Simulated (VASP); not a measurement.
A run of VASP 6.6.1 is set up as follows.

The input INCAR:

```
  PREC = Accurate
  ENCUT = 500
  EDIFF = 1E-6
  ISMEAR = 1
  SIGMA = 0.15
  LREAL = F
  LASPH = T
  NELM = 120
  ALGO = Normal
  ISIF = 2
  LWAVE = F
  LCHARG = F
  NBANDS = 16
  GGA_COMPAT = F
```

File KPOINTS:

```
regular mesh
0
Gamma
  10 10 6
```

POSCAR

```
Si
1.0
    3.8313170000      0.0000000000      0.0000000000
   -1.9156590000      3.3180180000      0.0000000000
    0.0000000000      0.0000000000      6.3748394800
Si
4
Direct
    0.3333333333      0.6666666667      0.0630090000
    0.6666666667      0.3333333333      0.5630100000
    0.3333333333      0.6666666667      0.4369910000
    0.6666666667      0.3333333333      0.9369900000
```

Potentials or basis: VASP PAW LDA potentials, release 64 (Si).

The run is started by

```sh
$ cat potpaw_LDA.64/Si/POTCAR > POTCAR
$ mpirun -np 1 vasp_std > vasp.out
```

(1) Estimate the pressure.

(2) Estimate the largest force.

Answers

(1) -2.6 GPa.

(2) 0.046 eV/Å.

Run time: the LDA single point behind this (4 atoms in its input) took 26 s of wall time on one MPI rank of Intel Xeon 8481C. The host was shared with other jobs.
